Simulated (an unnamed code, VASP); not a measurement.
## One calculation of ZnS, two programs

```
Zn S
1.0
     0.00000    2.32576    2.32576
     2.32576    0.00000    2.32576
     2.32576    2.32576    0.00000
Zn S
1 1
Direct
  0.00000 0.00000 0.00000
  0.50000 0.50000 0.50000
```

Alike in both runs: task relaxation of cell and atoms; functional PBE; k mesh 15 × 15 × 15; occupations fermi-dirac, width 0.05 eV; no spin polarisation.

|  | VASP | unnamed code |
| --- | --- | --- |
| version | VASP 6.6.1 | unnamed code |
| potentials or method | VASP PAW PBE potentials, release 64 (Zn, S) | PAW with the unnamed code's default frozen-core files, scalar-relativistic |
| plane-wave cutoff (eV) | 600 | 420 |
| valence electrons in the cell | 18 | 18 |

```csv
,VASP,unnamed code,unnamed code less VASP
relaxed volume (Å³/atom),16.64,16.62,-0.022
relaxed cell length with the largest relative difference (Å),3.610,3.609,-0.0016
```

Noted on VASP's run: the volume moved by over 15 %.
